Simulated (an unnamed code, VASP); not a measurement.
**Two plane-wave programs on WS2**

```
W S
1.0
     3.17394    0.00000    0.00000
    -1.58697    2.74871    0.00000
     0.00000    0.00000   12.80844
W S
2 4
Direct
  0.33333 0.66667 0.25000
  0.66667 0.33333 0.75000
  0.33333 0.66667 0.62655
  0.66667 0.33333 0.12655
  0.33333 0.66667 0.87345
  0.66667 0.33333 0.37345
```

Alike in both runs: task single point; functional PBEsol; k mesh 12 × 12 × 2; occupations gaussian, width 0.05 eV; no spin polarisation.

|  | VASP | unnamed code |
| --- | --- | --- |
| version | VASP 6.6.1 | unnamed code |
| potentials or method | VASP PAW PBE potentials, release 64 (W_sv, S) | scalar-relativistic, plane waves, PAW |
| plane-wave cutoff (eV) | 520 | 420 |
| valence electrons in the cell | 52 | 52 |

VASP gave:

```
gap on the k mesh at the Fermi level (eV)                     : 1.13
least direct gap on the mesh (eV)                             : 1.81
pressure (GPa)                                                : -4.0
traceless stress, the component that is largest in VASP (GPa) : -0.18
rms of the force components (eV/Å)                            : 0.207
```

Task: Which values does the unnamed code return?

Result: gap on the k mesh at the Fermi level (eV): 1.12; least direct gap on the mesh (eV): 1.80; pressure (GPa): -4.1; traceless stress, the component that is largest in VASP (GPa): -0.21; rms of the force components (eV/Å): 0.216.

VASP's potentials were made for PBE, not for PBEsol, and the unnamed code warns of the same on its side. Atom by atom the forces differ by 0.009 eV/Å (rms over components). The functional is the same, so the differences come from potentials, cutoffs and numerics.

Neither program's run includes spin-orbit coupling.

Run times:

- unnamed code: 8.1 s of wall time on 2 threads of an Arm Neoverse N1, started by `dft run input.yaml --threads 2 --pin off --max-ram 4096MiB --backend cpu --events-out ev --progress --plain --runs-dir out`.

Each run was timed once on a shared host, so it is rough. A run may also have computed things that aren't shown. The unnamed code was a development build. These times show the scale of the cost.
